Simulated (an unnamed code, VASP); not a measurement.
# Al2O3: VASP beside the unnamed code

The input INCAR:

```
PREC     = Accurate       # precision mode
ENCUT    = 600            # plane-wave cutoff, eV
EDIFF    = 1E-6           # SCF threshold, eV
ISMEAR   = 0              # smearing method
SIGMA    = 0.05           # smearing width, eV
LREAL    = F              # projectors in reciprocal space
LASPH    = T              # aspherical terms in the spheres
NELM     = 120            # most SCF steps
ALGO     = Normal         # electronic algorithm
ISIF     = 2              # what is computed and relaxed
LWAVE    = F              # write WAVECAR
LCHARG   = F              # write CHGCAR
GGA      = PS             # functional
NBANDS   = 20             # bands
GGA_COMPAT= F
```

Contents of KPOINTS:

```
Automatic mesh
0
Gamma
  9 9 9
```

The input POSCAR:

```
Al2O3
1.0
    1.5606500000      0.9010416976      5.3116333333
   -1.5606500000      0.9010416976      5.3116333333
    0.0000000000     -1.8020833952      5.3116333333
Al O
2 3
Direct
    0.8070662345      0.8070662345      0.8070662345
    0.3067220637      0.3067220637      0.3067220637
    0.9717869623      0.9717869623      0.9717869623
    0.4178883852      0.4178883852      0.4178883852
    0.1935353343      0.1935353343      0.1935353343
```

Input for the unnamed code:

```yaml
crystal:
  lattice:
    - [1.56065, 0.9010416976, 5.3116333333]
    - [-1.56065, 0.9010416976, 5.3116333333]
    - [0.0, -1.8020833952, 5.3116333333]
  atoms:
    - { symbol: Al, position: [0.8070662345, 0.8070662345, 0.8070662345] }
    - { symbol: Al, position: [0.3067220637, 0.3067220637, 0.3067220637] }
    - { symbol: O, position: [0.9717869623, 0.9717869623, 0.9717869623] }
    - { symbol: O, position: [0.4178883852, 0.4178883852, 0.4178883852] }
    - { symbol: O, position: [0.1935353343, 0.1935353343, 0.1935353343] }
basis:
  ecutwfc: 520.0
kpoints:
  mp_grid: { grid: [9, 9, 9] }
hamiltonian:
  xc: pbesol
  pseudopotentials: { kind: paw, paw: { folder: soft_1 } }
scf:
  occupations: { method: gaussian, width: 0.05 }
output:
  forces: true
  stress: true
  eigenvalues: true
```

Alike in both runs: task single point; functional PBEsol; k mesh 9 × 9 × 9; occupations gaussian, width 0.05 eV; no spin polarisation.

|  | VASP | unnamed code |
| --- | --- | --- |
| version | VASP 6.6.1 | unnamed code |
| potentials or method | VASP PAW PBE potentials, release 64 (Al, O), cutoff 600 eV | scalar-relativistic, plane waves, PAW |
| valence electrons in the cell | 24 | 24 |

```tsv
	VASP	unnamed code	unnamed code less VASP
gap on the k mesh at the Fermi level (eV)	3.73	3.73	0.000
least direct gap on the mesh (eV)	3.73	3.73	0.000
pressure (GPa)	3.3	3.3	+0.01
traceless stress, the component that is largest in VASP (GPa)	26.39	26.11	-0.276
rms of the force components (eV/Å)	0.462	0.451	-0.0112
```

VASP's potentials were made for PBE, not for PBEsol, and the unnamed code warns of the same on its side. Atom by atom the forces differ by 0.012 eV/Å (rms over components).

Time and hardware:

|  | VASP | unnamed code |
| --- | --- | --- |
| wall time | not given | 3.5 s |
| run on | 1 core | 1 thread |
| processor | Intel Xeon 8259CL | Intel Xeon 6975P-C (Granite Rapids) |
| launch command | `mpirun -np 1 vasp_std > vasp.out` | `dft run input.yaml --threads 1 --pin off --max-ram 2048MiB --backend cpu --events-out ev --progress --plain --runs-dir out` |

Each run was timed once on a host shared with other jobs, which can slow it. A time includes anything else that the run computed. The unnamed code was a development build.
